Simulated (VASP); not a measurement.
# Si2WC3 (R-3m) in VASP: single point with PBE

Aim: the single point of Si2WC3 with PBE.

Everything below comes from runs of VASP 6.6.1. Logs are shortened: lines on timing, memory, paths and dates and some standing lists are left out, and cuts for length are marked.

### 1 The cell of the first run

It takes space group R-3m (No. 166, trigonal). The conventional cell has a = 4.318 Å, b = 4.318 Å, c = 11.473 Å, α = 90.00°, β = 90.00°, γ = 120.00°. Si (site symmetry 3m) has 4 Si at 2.30 to 2.92 Å and 9 C at 2.45 to 2.95 Å and 3 W at 2.61 Å within 3.0 Å. Within 3.0 Å of W (site symmetry -3m) lie 6 C at 2.28 Å and 6 Si at 2.61 Å. Within 2.9 Å of C (site symmetry 2/m) lie 4 C at 2.16 Å and 2 W at 2.28 Å and 4 Si at 2.45 Å.

### 2 Single point, PBE

Input file INCAR:

```
SYSTEM = Si2WC3
  PREC = Accurate
  ENCUT = 600
  EDIFF = 1E-6
  ISMEAR = 0
  SIGMA = 0.2
  LREAL = .FALSE.
  LASPH = .TRUE.
  NELM = 120
  ALGO = Normal
  ISIF = 2
  LWAVE = .FALSE.
  LCHARG = .TRUE.
  GGA = PE
  LELF = .TRUE.
  LVHAR = .TRUE.
  NBANDS = 26
  GGA_COMPAT = .FALSE.
```

Input file KPOINTS:

```
regular mesh
0
G
  4 4 4
  0 0 0
```

Input file POSCAR:

```
Si2WC3
1.0
    2.1588045463      1.2463863860      3.8243912920
   -2.1588045463      1.2463863860      3.8243912920
    0.0000000000     -2.4927727719      3.8243912920
Si W C
2 1 3
Direct
    0.6003005144      0.6003005144      0.6003005144
    0.3996994856      0.3996994856      0.3996994856
    0.0000000000      0.0000000000      0.0000000000
    0.5000000000      0.0000000000      0.0000000000
    0.0000000000      0.5000000000      0.0000000000
    0.0000000000      0.0000000000      0.5000000000
```

Potentials or basis: VASP PAW PBE potentials, release 64 (Si, W_sv, C).

Started as:

```console
$ cat potpaw_PBE.64/Si/POTCAR potpaw_PBE.64/W_sv/POTCAR potpaw_PBE.64/C/POTCAR > POTCAR
$ mpirun -np 1 vasp_std > vasp.out
```

OUTCAR:

```text
SYSTEM = Si2WC3
   PREC = Accurate
   ENCUT = 600
   EDIFF = 1E-6
   ISMEAR = 0
   LREAL = .FALSE.
   LASPH = .TRUE.
   NELM = 120
   ISIF = 2
   GGA = PE

 ion  position               nearest neighbor table
   1  0.600  0.600  0.600-   2 2.30   6 2.45   6 2.45   4 2.45   5 2.45   5 2.45   4 2.45   3 2.61
                             3 2.61   3 2.61   2 2.92   2 2.92   2 2.92
   2  0.400  0.400  0.400-   1 2.30   6 2.45   6 2.45   5 2.45   4 2.45   5 2.45   4 2.45   3 2.61
                             3 2.61   3 2.61   1 2.92   1 2.92   1 2.92
   3  0.000  0.000  0.000-   6 2.28   6 2.28   4 2.28   5 2.28   5 2.28   4 2.28   2 2.61   1 2.61
                             2 2.61   1 2.61   2 2.61   1 2.61
   4  0.500  0.000  0.000-   3 2.28   3 2.28   2 2.45   1 2.45   2 2.45   1 2.45
   5  0.000  0.500  0.000-   3 2.28   3 2.28   2 2.45   1 2.45   1 2.45   2 2.45
   6  0.000  0.000  0.500-   3 2.28   3 2.28   1 2.45   1 2.45   2 2.45   2 2.45

  LATTYP: Found a trigonal (rhomboedric) cell.
 ALAT       =     4.5650722718
 COS(alpha) =     0.5527386928

  Lattice vectors:

 A1 = (   2.1588045463,   1.2463863860,   3.8243912920)
 A2 = (  -2.1588045463,   1.2463863860,   3.8243912920)
 A3 = (   0.0000000000,  -2.4927727719,   3.8243912920)

Analysis of symmetry for initial positions (statically):
=====================================================================
 Subroutine PRICEL returns:
 Original cell was already a primitive cell.

 Routine SETGRP: Setting up the symmetry group for a
 trigonal (rhombohedral) supercell.

 Subroutine GETGRP returns: Found 12 space group operations
 (whereof 12 operations were pure point group operations)
 out of a pool of 12 trial point group operations.

The static configuration has the point symmetry D_3d.

Analysis of symmetry for dynamics (positions and initial velocities):
=====================================================================
 Subroutine PRICEL returns:
 Original cell was already a primitive cell.

 Routine SETGRP: Setting up the symmetry group for a
 trigonal (rhombohedral) supercell.

 Subroutine GETGRP returns: Found 12 space group operations
 (whereof 12 operations were pure point group operations)
 out of a pool of 12 trial point group operations.

The dynamic configuration has the point symmetry D_3d.

 Subroutine INISYM returns: Found 12 space group operations
 (whereof 12 operations are pure point group operations),
 and found     1 'primitive' translations

----------------------------------------------------------------------------------------

                                     Primitive cell

  volume of cell :      61.7418

  direct lattice vectors                    reciprocal lattice vectors
     2.158804546  1.246386386  3.824391292     0.231609666  0.133719903  0.087159840
    -2.158804546  1.246386386  3.824391292    -0.231609666  0.133719903  0.087159840
     0.000000000 -2.492772772  3.824391292     0.000000000 -0.267439806  0.087159840

  length of vectors
     4.565072272  4.565072272  4.565072272     0.281284354  0.281284354  0.281284354

  position of ions in fractional coordinates (direct lattice)
     0.600300514  0.600300514  0.600300514
     0.399699486  0.399699486  0.399699486
     0.000000000  0.000000000  0.000000000
     0.500000000  0.000000000  0.000000000
     0.000000000  0.500000000  0.000000000
     0.000000000  0.000000000  0.500000000

  ion indices of the primitive-cell ions
   primitive index   ion index
                 1           1
                 2           2
                 3           3
                 4           4
                 5           5
                 6           6

----------------------------------------------------------------------------------------

 KPOINTS: regular mesh

Automatic generation of k-mesh.
 Grid dimensions read from file:
 generate k-points for:    4    4    4

 Generating k-lattice:

  Cartesian coordinates                     Fractional coordinates (reciprocal lattice)
     0.057902417  0.033429976  0.021789960     0.250000000  0.000000000  0.000000000
    -0.057902417  0.033429976  0.021789960     0.000000000  0.250000000  0.000000000
     0.000000000 -0.066859952  0.021789960     0.000000000  0.000000000  0.250000000

  Length of vectors
     0.070321088  0.070321088  0.070321088

  Shift w.r.t. Gamma in fractional coordinates (k-lattice)
     0.000000000  0.000000000  0.000000000

 Subroutine IBZKPT returns following result:
 ===========================================

 Found     13 irreducible k-points:

 Following reciprocal coordinates:
            Coordinates               Weight
  0.000000  0.000000  0.000000      1.000000
  0.250000 -0.000000 -0.000000      6.000000
  0.500000 -0.000000 -0.000000      3.000000
  0.250000  0.250000 -0.000000      6.000000
  0.500000  0.250000 -0.000000     12.000000
 -0.250000  0.250000  0.000000      6.000000
  0.500000  0.500000 -0.000000      3.000000
  0.250000  0.250000  0.250000      2.000000
  0.500000  0.250000  0.250000      6.000000
 -0.250000  0.250000  0.250000      6.000000
  0.500000  0.500000  0.250000      6.000000
 -0.250000  0.500000  0.250000      6.000000
  0.500000  0.500000  0.500000      1.000000
   k-points           NKPTS =     13   k-points in BZ     NKDIM =     13   number of bands    NBANDS=     26
   number of dos      NEDOS =    301   number of ions     NIONS =      6
   total plane-waves  NPLWV =  46656
   dimension x,y,z NGX =    36 NGY =   36 NGZ =   36
   dimension x,y,z NGXF=    72 NGYF=   72 NGZF=   72
   ions per type =               2   1   3
   NGX,Y,Z   is equivalent  to a cutoff of  13.11, 13.11, 13.11 a.u.
   NGXF,Y,Z  is equivalent  to a cutoff of  26.22, 26.22, 26.22 a.u.
 SYSTEM =  Si2WC3
   PREC   = accura    normal or accurate (medium, high low for compatibility)
   ISTART =      0    job   : 0-new  1-cont  2-samecut
   ICHARG =      2    charge: 1-file 2-atom 10-const
   ISPIN  =      1    spin polarized calculation?
   LNONCOLLINEAR =      F non collinear calculations
   LSORBIT =      F    spin-orbit coupling
   LASPH  =      T    aspherical Exc in radial PAW
   ENCUT  =  600.0 eV  44.10 Ry    6.64 a.u.   9.12  9.12  9.12*2*pi/ulx,y,z
   NELM   =    120;   NELMIN=  2; NELMDL= -5     # of ELM steps
   EDIFF  = 0.1E-05   stopping-criterion for ELM
   LREAL  =      F    real-space projection
   EDIFFG = 0.1E-04   stopping-criterion for IOM
   NSW    =      0    number of steps for IOM
   IBRION =     -1    ionic relax: 0-MD 1-quasi-New 2-CG
   NFREE  =      0    steps in history (QN), initial steepest desc. (CG)
   ISIF   =      2    stress and relaxation
   ISYM   =      2    0-nonsym 1-usesym 2-fastsym
   POTIM  = 0.5000    time-step for ionic-motion
   TEBEG  =    0.0;   TEEND  =   0.0 temperature during run
   PSTRESS=    0.0 pullay stress
   NELECT =      34.0000    total number of electrons
   NUPDOWN=      -1.0000    fix difference up-down
   EMIN   =  10.00;   EMAX   =-10.00  energy-range for DOS
   EFERMI =   0.00;   METHOD = LEGACY
   ISMEAR =     0;   SIGMA  =   0.20  broadening in eV -4-tet -1-fermi 0-gaus
   EFERMI_NEDOS =   21; number of points for ismear=-14 and -15
   IALGO  =     38    algorithm
   IMIX   =      4    mixing-type and parameters
     AMIX     =   0.40;   BMIX     =  1.00
     AMIX_MAG =   1.60;   BMIX_MAG =  1.00
  volume/ion in A,a.u.               =      10.29        69.44
  Fermi-wavevector in a.u.,A,eV,Ry     =   1.341862  2.535752 24.498573  1.800594
  Thomas-Fermi vector in A             =   2.470062
   LORBIT       =      0    0 simple, 1 ext, 2 COOP (PROOUT), +10 PAW based schemes
   GGA     = PE    functional components
   LHFCALC =     F    Hartree Fock is set to
   AEXX    =    0.0000 exact exchange contribution
   IVDW    =     0    specifies the selected vdW correction
   LEPSILON=     F    determine dielectric tensor
   LRPA    =     F    only Hartree local field effects (RPA)
 non-spin polarized calculation
 Gauss-broadening in eV      SIGMA  =   0.20
  energy-cutoff  :      600.00
  volume of cell :       61.74
 maximum number of plane-waves:      2076
   NGX = 19   NGY = 19   NGZ = 19

 number of electron      34.0000002 magnetization

 Free energy of the ion-electron system (eV)
  ---------------------------------------------------
  ext. energy  EPLUGINS =         0.00000000
  ---------------------------------------------------
  free energy    TOTEN  =       -40.87249886 eV

  energy without entropy =      -40.81150522  energy(sigma->0) =      -40.84200204

 E-fermi :  10.5691     XC(G=0): -12.5634

 val. band max:       10.4920212802   @ k =   0.5000   0.5000  -0.0000
 cond. band min:      10.5892635980   @ k =   0.5000   0.2500   0.2500
 fundamental gap:      0.0972423177
 Fermi energy:        10.5690864891

 k-point     1 :       0.0000    0.0000    0.0000
  band No.  band energies     occupation
      1     -63.9422      2.00000
      2     -28.3978      2.00000
      3     -28.1450      2.00000
      4     -28.1450      2.00000
      5      -6.0415      2.00000
      6       1.6778      2.00000
[... 18 lines left out ...]
     25      16.6072      0.00000
     26      16.6072      0.00000

 k-point     2 :       0.2500   -0.0000   -0.0000
  band No.  band energies     occupation
      1     -63.9421      2.00000
      2     -28.3984      2.00000
      3     -28.1520      2.00000
      4     -28.1464      2.00000
      5      -5.3704      2.00000
      6      -0.6197      2.00000
[... 18 lines left out ...]
     25      16.2078      0.00000
     26      16.3535      0.00000

 k-point     3 :       0.5000   -0.0000   -0.0000
  band No.  band energies     occupation
      1     -63.9421      2.00000
      2     -28.3989      2.00000
      3     -28.1590      2.00000
      4     -28.1477      2.00000
      5      -3.8441      2.00000
      6      -2.9949      2.00000
[... 253 lines left out ...]
 k-point    12 :      -0.2500    0.5000    0.2500
  band No.  band energies     occupation
      1     -63.9421      2.00000
      2     -28.4016      2.00000
      3     -28.1556      2.00000
      4     -28.1513      2.00000
      5      -3.2382      2.00000
      6      -2.1176      2.00000
[... 18 lines left out ...]
     25      15.9650      0.00000
     26      16.2764      0.00000

 k-point    13 :       0.5000    0.5000    0.5000
  band No.  band energies     occupation
      1     -63.9422      2.00000
      2     -28.4061      2.00000
      3     -28.1454      2.00000
      4     -28.1454      2.00000
      5      -4.6979      2.00000
      6      -1.0024      2.00000
[... 18 lines left out ...]
     25      17.3794      0.00000
     26      17.3805      0.00000

------------------------ aborting loop because EDIFF is reached ----------------------------------------

  FORCE on cell =-STRESS in cart. coord.  units (eV):
  Direction    XX          YY          ZZ          XY          YZ          ZX
  --------------------------------------------------------------------------------------
  -------------------------------------------------------------------------------------
  Total       -0.0119245     -0.0119245      0.0898364      0.0000000      0.0000000      0.0000000
  in kB       -0.3094357     -0.3094357      2.3312205      0.0000000      0.0000000      0.0000000
  external PRESSURE =       0.5707830 kB  Pullay stress =       0.0000000 kB

 VOLUME and BASIS-vectors are now :
 -----------------------------------------------------------------------------
  energy-cutoff  :      600.00
  volume of cell :       61.74
      direct lattice vectors                 reciprocal lattice vectors
     2.158804546  1.246386386  3.824391292     0.231609666  0.133719903  0.087159840
    -2.158804546  1.246386386  3.824391292    -0.231609666  0.133719903  0.087159840
     0.000000000 -2.492772772  3.824391292     0.000000000 -0.267439806  0.087159840

 POSITION                                       TOTAL-FORCE (eV/Angst)
 -----------------------------------------------------------------------------------
      0.00000      0.00000      6.88735         0.000000     -0.000000     -0.041913
      0.00000      0.00000      4.58582         0.000000      0.000000      0.041913
      0.00000      0.00000      0.00000         0.000000     -0.000000     -0.000000
      1.07940      0.62319      1.91220         0.000000     -0.000000     -0.000000
     -1.07940      0.62319      1.91220        -0.000000      0.000000     -0.000000
      0.00000     -1.24639      1.91220         0.000000      0.000000     -0.000000
 -----------------------------------------------------------------------------------
    total drift:                               -0.000000      0.000000     -0.000000

  FREE ENERGIE OF THE ION-ELECTRON SYSTEM (eV)
  ---------------------------------------------------
  free  energy   TOTEN  =       -40.8724988578 eV

  energy  without entropy=      -40.8115052160  energy(sigma->0) =      -40.84200204
```

It took 48 s on 1 thread of Intel Xeon 8259CL, shared host; peak memory 0.21 GiB.

Results:

* Free energy: -40.8725 eV
* Pressure: 0.1 GPa
* Largest force: 0.042 eV/Å
* Band gap on the k mesh: zero (band 17 reaches 10.66 eV, above the bottom of band 18 at 9.26 eV)

Forces in eV/Å, atoms in the order of the input:
```
Si   0.000  0.000 -0.042
Si   0.000  0.000  0.042
W    0.000  0.000  0.000
C    0.000  0.000  0.000
C    0.000  0.000  0.000
C    0.000  0.000  0.000
```

Stress tensor (GPa, compression positive):
```
-0.03  0.00  0.00
 0.00 -0.03  0.00
 0.00  0.00  0.23
```

Caveat: the k points lie up to 0.44 Å⁻¹ apart; spin-orbit coupling is left out, which moves the levels of the heavy elements.
